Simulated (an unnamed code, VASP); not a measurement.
# Sr3Ta2O: VASP beside the unnamed code

```
Sr Ta O
1.0
     5.62166    0.00000    0.00000
    -2.81083    4.86850    0.00000
     0.00000    0.00000    5.83977
Sr Ta O
3 2 1
Direct
  0.00000 0.00000 0.50000
  0.33333 0.66667 0.00000
  0.33333 0.66667 0.50000
  0.66667 0.33333 0.29465
  0.66667 0.33333 0.70535
  0.00000 0.00000 0.00000
```

Change from the starting cell: species swapped into the Eu2Si3Au type (P-6m2, No. 187).

Alike in both runs: functional PBE; k mesh 12 × 12 × 6; occupations gaussian, width 0.1 eV; no spin polarisation.

The unnamed code relaxed the structure, and its values are those at the end. VASP's run is a single point on that final structure, the one shown.

|  | VASP | unnamed code |
| --- | --- | --- |
| version | VASP 6.6.1 | unnamed code |
| potentials or method | VASP PAW PBE potentials, release 64 (Sr_sv, Ta_pv, O) | scalar-relativistic, plane waves, PAW |
| plane-wave cutoff (eV) | 520 | 420 |
| valence electrons in the cell | 58 | 62 |

VASP gave:

```
gap on the k mesh at the Fermi level (eV) : none
pressure (GPa)                            : 0.2
rms of the force components (eV/Å)        : 0.019
```

Task: Which values does the unnamed code return?

Result: gap on the k mesh at the Fermi level (eV): none; pressure (GPa): 0.0; rms of the force components (eV/Å): 0.002.

A gap of «none» marks a metal or a gap that the smearing closes. VASP's potentials hold 58 valence electrons a cell and the unnamed code's 62, so a difference there can come from the potentials and not from the codes.

Neither program's run includes spin-orbit coupling.

How long it took:

|  | VASP | unnamed code |
| --- | --- | --- |
| wall time | not given | 167 s |
| run on | 1 core | 1 thread |
| processor | Intel Xeon Platinum 8488C (Sapphire Rapids) | Intel Xeon Platinum 8375C (Ice Lake) |
| launch command | `mpirun -np 1 vasp_std > vasp.out` | `dft run input.yaml --threads 1 --pin off --max-ram 2560MiB --backend cpu --events-out ev --progress --plain --runs-dir out` |

Each time is that of a single run on a host shared with other jobs, which can slow it. The unnamed code's time covers its whole relaxation, of 4 steps. The unnamed code was a development build. These times show the scale of the cost.
